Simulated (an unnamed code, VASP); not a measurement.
# Two plane-wave programs on C

The input INCAR:

```
ALGO = Normal ; EDIFF = 1E-7
ENCUT = 520 ; GGA = CA
ISIF = 2 ; ISMEAR = 0
LASPH = T ; LCHARG = F
LREAL = F ; LWAVE = F
NBANDS = 36 ; NELM = 80
PREC = Accurate ; SIGMA = 0.05
```

KPOINTS

```
k-points
0
Gamma
  12 12 2
```

File POSCAR:

```
C
1.0
    2.5503000000      0.0000000000      0.0000000000
   -1.2751500000      2.2086245873      0.0000000000
    0.0000000000      0.0000000000     11.8821000000
C
12
Direct
    0.0000000000      0.0000000000      0.1868599868
    0.0000000000      0.0000000000      0.6868599868
    0.0000000000      0.0000000000      0.3131400132
    0.0000000000      0.0000000000      0.8131400132
    0.3333333333      0.6666666667      0.5207718743
    0.6666666667      0.3333333333      0.0207718743
    0.3333333333      0.6666666667      0.9792281257
    0.6666666667      0.3333333333      0.4792281257
    0.3333333333      0.6666666667      0.6450609412
    0.6666666667      0.3333333333      0.1450609412
    0.3333333333      0.6666666667      0.8549390588
    0.6666666667      0.3333333333      0.3549390588
```

Input for the unnamed code:

```yaml
crystal:
  lattice:
    - [2.5503, 0.0, 0.0]
    - [-1.27515, 2.2086245873, 0.0]
    - [0.0, 0.0, 11.8821]
  atoms:
    - { symbol: C, position: [0.0, 0.0, 0.1868599868] }
    - { symbol: C, position: [0.0, 0.0, 0.6868599868] }
    - { symbol: C, position: [0.0, 0.0, 0.3131400132] }
    - { symbol: C, position: [0.0, 0.0, 0.8131400132] }
    - { symbol: C, position: [0.3333333333, 0.6666666667, 0.5207718743] }
    - { symbol: C, position: [0.6666666667, 0.3333333333, 0.0207718743] }
    - { symbol: C, position: [0.3333333333, 0.6666666667, 0.9792281257] }
    - { symbol: C, position: [0.6666666667, 0.3333333333, 0.4792281257] }
    - { symbol: C, position: [0.3333333333, 0.6666666667, 0.6450609412] }
    - { symbol: C, position: [0.6666666667, 0.3333333333, 0.1450609412] }
    - { symbol: C, position: [0.3333333333, 0.6666666667, 0.8549390588] }
    - { symbol: C, position: [0.6666666667, 0.3333333333, 0.3549390588] }
basis:
  ecutwfc: 520.0
kpoints:
  mp_grid: { grid: [12, 12, 2] }
hamiltonian:
  xc: lda
  pseudopotentials: { kind: paw, paw: { folder: soft_1 } }
scf:
  occupations: { method: gaussian, width: 0.05 }
output:
  forces: true
  stress: true
  eigenvalues: true
```

Alike in both runs: task single point; functional LDA; k mesh 12 × 12 × 2; occupations gaussian, width 0.05 eV; no spin polarisation.

|  | VASP | unnamed code |
| --- | --- | --- |
| version | VASP 6.6.1 | unnamed code |
| potentials or method | VASP PAW LDA potentials, release 64 (C), cutoff 520 eV | scalar-relativistic, plane waves, PAW |
| valence electrons in the cell | 48 | 48 |

VASP gave:

- gap on the k mesh at the Fermi level (eV): 3.82
- least direct gap on the mesh (eV): 4.71
- pressure (GPa): -1.9
- traceless stress, the component that is largest in VASP (GPa): 48.52
- rms of the force components (eV/Å): 0.232

Q: What did the unnamed code give for the same quantities?

A: gap on the k mesh at the Fermi level (eV): 3.83; least direct gap on the mesh (eV): 4.71; pressure (GPa): -3.5; traceless stress, the component that is largest in VASP (GPa): 48.27; rms of the force components (eV/Å): 0.222.

LDA's correlation is that of Perdew and Zunger in VASP and of Perdew and Wang (1992) in the unnamed code. Atom by atom the forces differ by 0.011 eV/Å (rms over components).

How long it took:

|  | unnamed code | VASP |
| --- | --- | --- |
| wall time | 7 s | not given |
| run on | 2 threads | 1 core |
| processor | Arm Neoverse N1 | Intel Xeon 6975P-C (Granite Rapids) |
| launch command | `dft run input.yaml --threads 2 --pin off --max-ram 4096MiB --backend cpu --events-out ev --progress --plain --runs-dir out` | `mpirun -np 1 vasp_std > vasp.out` |

Each run was timed once on a shared host, so it is rough. A time includes anything else that the run computed. The unnamed code was a development build.
